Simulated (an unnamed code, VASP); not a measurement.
# Two plane-wave programs on Ir

```
Ir
1.0
    -1.53037    1.53037    1.53037
     1.53037   -1.53037    1.53037
     1.53037    1.53037   -1.53037
Ir
1
Direct
  0.00000 0.00000 0.00000
```

Alike in both runs: task single point; functional LDA; k mesh 16 × 16 × 16; occupations fermi-dirac, width 0.1 eV; no spin polarisation.

|  | VASP | unnamed code |
| --- | --- | --- |
| version | VASP 6.6.1 | unnamed code |
| potentials or method | VASP PAW LDA potentials, release 64 (Ir), cutoff 520 eV | plane waves (420 eV) with PAW, scalar-relativistic |
| valence electrons in the cell | 9 | 17 |

The unnamed code gave:

```
pressure (GPa) : 0.1
```

Problem. Estimate VASP's values.

Solution. Pressure (GPa): 2.4.

LDA's correlation is that of Perdew and Zunger in VASP and of Perdew and Wang (1992) in the unnamed code. VASP's potentials hold 9 valence electrons a cell and the unnamed code's 17, so a difference there can come from the potentials and not from the codes.

Neither program's run includes spin-orbit coupling.

Time and hardware:

|  | VASP | unnamed code |
| --- | --- | --- |
| wall time | not given | 0.91 s |
| run on | 1 core | 2 threads |
| processor | AMD EPYC 7R13 | Arm Neoverse V1 |
| launch command | `mpirun -np 1 vasp_std > vasp.out` | not recorded |

Each time is that of a single run on a host shared with other jobs, which can slow it. A time includes anything else that the run computed. The unnamed code was a development build.
